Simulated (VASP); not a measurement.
Input of a VASP 6.6.1 run:

The input POSCAR:

```
SiC
1.0
    3.1066653474      0.0000000000      0.0000000000
    0.0000000000      4.9784048409      0.0000000000
    1.5533326737      0.0000000000      2.6691703863
Si C
2 2
Direct
    0.3333333333     -0.0046028820      0.3333333333
    0.6666666667      0.4953971180      0.6666666667
    0.3333333333      0.6196028820      0.3333333333
    0.6666666667      0.1196028820      0.6666666667
```

File INCAR.step1:

```
PREC = Accurate
ENCUT = 660
ISMEAR = 0
SIGMA = 0.02
LREAL = False
LASPH = True
NELM = 120
ISYM = 0
NBANDS = 16
GGA = PE
ALGO = Normal
EDIFF = 1E-5
LWAVE = True
LCHARG = False
GGA_COMPAT = False
```

The input INCAR.step2:

```
PREC = Accurate
ENCUT = 660
EDIFF = 1E-6
ISMEAR = 0
SIGMA = 0.02
LREAL = False
LASPH = True
NELM = 120
ALGO = Normal
ISIF = 2
LWAVE = False
LCHARG = False
METAGGA = R2SCAN
LMIXTAU = True
ISYM = 0
NBANDS = 16
ISTART = 1
GGA_COMPAT = False
```

KPOINTS

```
regular mesh
0
Gamma
  9 6 10
```

Potentials or basis: VASP PAW PBE potentials, release 64 (Si, C).

Launch:

```sh
$ cat potpaw_PBE.64/Si/POTCAR potpaw_PBE.64/C/POTCAR > POTCAR
$ cp INCAR.step1 INCAR
$ mpirun -np 1 vasp_std > vasp.out
$ cp INCAR.step2 INCAR
$ mpirun -np 1 vasp_std > vasp.out
```

(1) Estimate the pressure.

(2) Predict the largest force.

(3) What does it give for the band gap on the k mesh?

Results:

(1) 0.0 GPa.

(2) 0.214 eV/Å.

(3) 2.77 eV (least direct gap 4.25 eV).

Caveat: the stress differs along the axes, from -6 to 8 GPa; the PAW data sets were made with another functional, which shifts forces and pressure a little.

The r2SCAN single point behind this (4 atoms in its input) took 18 min on one MPI rank of virtual AMD Turin. The host was shared with other jobs.
